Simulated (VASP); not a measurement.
# AlFe (Pm-3m) in VASP: notebook

AlFe is run at these levels: PBEsol; tasks: single point, relaxation of cell and atoms.

All numbers are computed with VASP 6.6.1; they aren't measurements. Logs are shortened: lines on timing, memory, paths and dates and some standing lists are left out, and cuts for length are marked.

### 1 The cell of the first run

The structure is cubic, space group Pm-3m (No. 221). The conventional cell has a = 2.799 Å, b = 2.799 Å, c = 2.799 Å, α = 90.00°, β = 90.00°, γ = 90.00°. Fe (site symmetry m-3m) has 8 Al at 2.42 Å and 6 Fe at 2.80 Å within 3.2 Å. Within 3.2 Å of Al (site symmetry m-3m) lie 8 Fe at 2.42 Å and 6 Al at 2.80 Å.

### 2 Single point, PBEsol, collinear spin, ferromagnetic start

Contents of INCAR:

```
SYSTEM = AlFe
PREC = Accurate
ENCUT = 520
EDIFF = 1E-6
ISMEAR = -1
SIGMA = 0.05
LREAL = .FALSE.
LASPH = .TRUE.
NELM = 150
ALGO = Fast
ISIF = 2
LWAVE = .FALSE.
LCHARG = .FALSE.
ISPIN = 2
MAGMOM = 3 0
LORBIT = 11
LMAXMIX = 4
GGA = PS
NBANDS = 16
```

Contents of KPOINTS:

```
Automatic mesh
0
G
  9 9 9
  0 0 0
```

Contents of POSCAR:

```
AlFe
1.0
    2.7992847566      0.0000000000      0.0000000000
    0.0000000000      2.7992847566      0.0000000000
    0.0000000000      0.0000000000      2.7992847566
Fe Al
1 1
Direct
    0.5000000000      0.5000000000      0.5000000000
    0.0000000000      0.0000000000      0.0000000000
```

Potentials or basis: VASP PAW PBE potentials, release 64 (Fe, Al).

Run with:

```console
> cat potpaw_PBE.64/Fe/POTCAR potpaw_PBE.64/Al/POTCAR > POTCAR
> mpirun -np 1 vasp_std > vasp.out
```

OUTCAR:

```text
SYSTEM = AlFe
   PREC = Accurate
   ENCUT = 520
   EDIFF = 1E-6
   ISMEAR = -1
   LREAL = .FALSE.
   LASPH = .TRUE.
   NELM = 150
   ISIF = 2
   ISPIN = 2
   LORBIT = 11
   GGA = PS

 ion  position               nearest neighbor table
   1  0.500  0.500  0.500-   2 2.42   2 2.42   2 2.42   2 2.42   2 2.42   2 2.42   2 2.42   2 2.42

   2  0.000  0.000  0.000-   1 2.42   1 2.42   1 2.42   1 2.42   1 2.42   1 2.42   1 2.42   1 2.42

  LATTYP: Found a simple cubic cell.
 ALAT       =     2.7992847566

  Lattice vectors:

 A1 = (   2.7992847566,   0.0000000000,   0.0000000000)
 A2 = (   0.0000000000,   2.7992847566,   0.0000000000)
 A3 = (   0.0000000000,   0.0000000000,   2.7992847566)

Analysis of symmetry for initial positions (statically):
=====================================================================
 Subroutine PRICEL returns:
 Original cell was already a primitive cell.

 Routine SETGRP: Setting up the symmetry group for a
 simple cubic supercell.

 Subroutine GETGRP returns: Found 48 space group operations
 (whereof 48 operations were pure point group operations)
 out of a pool of 48 trial point group operations.

The static configuration has the point symmetry O_h .

Analysis of symmetry for dynamics (positions and initial velocities):
=====================================================================
 Subroutine PRICEL returns:
 Original cell was already a primitive cell.

 Routine SETGRP: Setting up the symmetry group for a
 simple cubic supercell.

 Subroutine GETGRP returns: Found 48 space group operations
 (whereof 48 operations were pure point group operations)
 out of a pool of 48 trial point group operations.

The dynamic configuration has the point symmetry O_h .

Analysis of structural, dynamic, and magnetic symmetry:
=====================================================================
 Subroutine PRICEL returns:
 Original cell was already a primitive cell.

 Routine SETGRP: Setting up the symmetry group for a
 simple cubic supercell.

 Subroutine GETGRP returns: Found 48 space group operations
 (whereof 48 operations were pure point group operations)
 out of a pool of 48 trial point group operations.

The overall configuration has the point symmetry O_h .

 Subroutine INISYM returns: Found 48 space group operations
 (whereof 48 operations are pure point group operations),
 and found     1 'primitive' translations

[... 118 lines left out ...]
   LORBIT       =     11    0 simple, 1 ext, 2 COOP (PROOUT), +10 PAW based schemes
   GGA     = PS    functional components
   LHFCALC =     F    Hartree Fock is set to
   AEXX    =    0.0000 exact exchange contribution
   IVDW    =     0    specifies the selected vdW correction
   LEPSILON=     F    determine dielectric tensor
   LRPA    =     F    only Hartree local field effects (RPA)
 spin polarized calculation
 RMM-DIIS sequential band-by-band and
  energy-cutoff  :      520.00
  volume of cell :       21.94
 maximum number of plane-waves:       619
 NGX is ok and might be reduce to    24

 number of electron      11.0000004 magnetization       0.5363589

 Free energy of the ion-electron system (eV)
  ---------------------------------------------------
  ext. energy  EPLUGINS =         0.00000000
  ---------------------------------------------------
  free energy    TOTEN  =       -13.70969648 eV

  energy without entropy =      -13.69331538  energy(sigma->0) =      -13.70150593

 E-fermi :   8.6803     XC(G=0): -12.6441

 val. band max:        8.6732023780   @ k =   0.4444   0.3333   0.2222
 cond. band min:       8.7380835948   @ k =   0.1111   0.1111   0.1111
 fundamental gap:      0.0648812168
 Fermi energy:         8.6802992311

 spin component 1

 k-point     1 :       0.0000    0.0000    0.0000
  band No.  band energies     occupation
      1      -2.1149      1.00000
      2       5.9828      1.00000
      3       5.9828      1.00000
      4       8.4957      0.97568
      5       8.4957      0.97568
      6       8.4957      0.97568
[... 435 lines left out ...]
      5       7.9038      1.00000
      6       8.0540      1.00000
[... 8 lines left out ...]
     15      30.5999      0.00000
     16      31.5851      0.00000

 [... further k-points ...]

 spin component 2

 k-point     1 :       0.0000    0.0000    0.0000
  band No.  band energies     occupation
      1      -2.1022      1.00000
      2       6.2439      1.00000
      3       6.2439      1.00000
      4       9.1488      0.00009
      5       9.1488      0.00009
      6       9.1488      0.00009
[... 435 lines left out ...]
      5       8.4399      0.99190
      6       8.5346      0.94858
[... 8 lines left out ...]
     15      30.7356      0.00000
     16      31.5948      0.00000

 [... further k-points ...]

------------------------ aborting loop because EDIFF is reached ----------------------------------------

  FORCE on cell =-STRESS in cart. coord.  units (eV):
  Direction    XX          YY          ZZ          XY          YZ          ZX
  --------------------------------------------------------------------------------------
  -------------------------------------------------------------------------------------
  Total        1.3712976      1.3712976      1.3712976      0.0000000      0.0000000     -0.0000000
  in kB      100.1615521    100.1615521    100.1615521      0.0000000      0.0000000     -0.0000000
  external PRESSURE =     100.1615521 kB  Pullay stress =       0.0000000 kB

 VOLUME and BASIS-vectors are now :
 -----------------------------------------------------------------------------
  energy-cutoff  :      520.00
  volume of cell :       21.94
      direct lattice vectors                 reciprocal lattice vectors
     2.799284757  0.000000000  0.000000000     0.357234110  0.000000000  0.000000000
     0.000000000  2.799284757  0.000000000     0.000000000  0.357234110  0.000000000
     0.000000000  0.000000000  2.799284757     0.000000000  0.000000000  0.357234110

 POSITION                                       TOTAL-FORCE (eV/Angst)
 -----------------------------------------------------------------------------------
      1.39964      1.39964      1.39964         0.000000      0.000000      0.000000
      0.00000      0.00000      0.00000         0.000000      0.000000      0.000000
 -----------------------------------------------------------------------------------
    total drift:                                0.000000     -0.000000     -0.000000

  FREE ENERGIE OF THE ION-ELECTRON SYSTEM (eV)
  ---------------------------------------------------
  free  energy   TOTEN  =       -13.7096964791 eV

  energy  without entropy=      -13.6933153759  energy(sigma->0) =      -13.70150593

 total charge

# of ion       s       p       d       tot
------------------------------------------
    1        0.468   0.567   6.571   7.606
    2        0.411   0.473   0.000   0.884
--------------------------------------------------
tot          0.879   1.040   6.571   8.490

 magnetization (x)

# of ion       s       p       d       tot
------------------------------------------
    1       -0.002   0.001   0.569   0.568
    2       -0.006  -0.012   0.000  -0.018
--------------------------------------------------
tot         -0.007  -0.011   0.569   0.551
```

Wall time 10 s (1 thread of Intel Xeon 6975P-C (Granite Rapids), shared host); peak memory 0.15 GiB.

What came out:

```
Free energy                                           : -13.7097 eV
Pressure                                              : 10.0 GPa
Net moment                                            : 0.54 μB per cell
Site moments                                          : Fe +0.57; Al -0.02 μB
Valence electrons inside the program's atomic spheres : Fe 7.61; Al 0.88
```

Levels at points of the mesh, in eV from the Fermi level:
Spin up:
```csv
k point,band 3,band 4,band 5,band 6,band 7,band 8,band 9,band 10
"(0.00, 0.00, 0.00)",-2.70,-0.18,-0.18,-0.18,6.91,6.91,6.91,9.83
```
Spin down:
```
           k point  band 1  band 2  band 3  band 4  band 5  band 6  band 7  band 8  band 9  band 10
(0.00, 0.00, 0.00)  -10.78   -2.44   -2.44    0.47    0.47    0.47    6.95    6.95    6.95     9.90
```

Caveat: the cell stands under pressure; the PAW data sets were made with another functional, which shifts forces and pressure a little.

(Continued in part 2 of 3.)
